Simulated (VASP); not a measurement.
The system is LiCl.

```
Cl Li
1.0
     0.00000    2.66350    2.66350
     2.66350    0.00000    2.66350
     2.66350    2.66350    0.00000
Cl Li
1 1
Direct
  0.50000 0.50000 0.50000
  0.00000 0.00000 0.00000
```

* Program: VASP 6.6.1
* Task: relaxation of cell and atoms
* Functional: RPBE
* Potentials or basis: VASP PAW PBE potentials, release 64 (Cl, Li_sv)
* Cutoff: 750 eV
* k mesh: 6 × 6 × 6
* Occupations: methfessel-paxton, width 0.01 eV
* Spin: no spin polarisation

At the start: pressure -1.1 GPa; volume 18.90 Å³/atom.

Task: How do energy, volume and symmetry change on relaxing?

Result: Over 3 steps the energy falls by 3.0 meV/atom and the volume is 18.10 Å³/atom (-4.2 %); space group Fm-3m (No. 225, to 0.1 Å) before and after.

Step by step:
```csv
step,energy change (eV),largest force (eV/Å),pressure (GPa),volume (Å³)
1,0.0000,0.0000,-1.13,37.79
2,-0.0041,0.0000,-0.67,37.07
3,-0.0060,0.0000,-0.05,36.20
```

Final structure:
```cif
data_structure
_symmetry_space_group_name_H-M 'P 1'
_symmetry_Int_Tables_number 1
_cell_length_a 3.7133
_cell_length_b 3.7133
_cell_length_c 3.7133
_cell_angle_alpha 60.000
_cell_angle_beta 60.000
_cell_angle_gamma 60.000
_cell_volume 36.20
loop_
_atom_site_label
_atom_site_type_symbol
_atom_site_fract_x
_atom_site_fract_y
_atom_site_fract_z
_atom_site_occupancy
Cl1 Cl 0.50000 0.50000 0.50000 1
Li1 Li 0.00000 0.00000 0.00000 1
```

Caveat: the PAW data sets were made with another functional, which shifts forces and pressure a little.

The RPBE cell relaxation behind this (2 atoms in its input) took 28 s on one MPI rank of Intel Xeon (Emerald Rapids). Command: `mpirun -np 1 vasp_std > vasp.out`. The host was shared with other jobs.
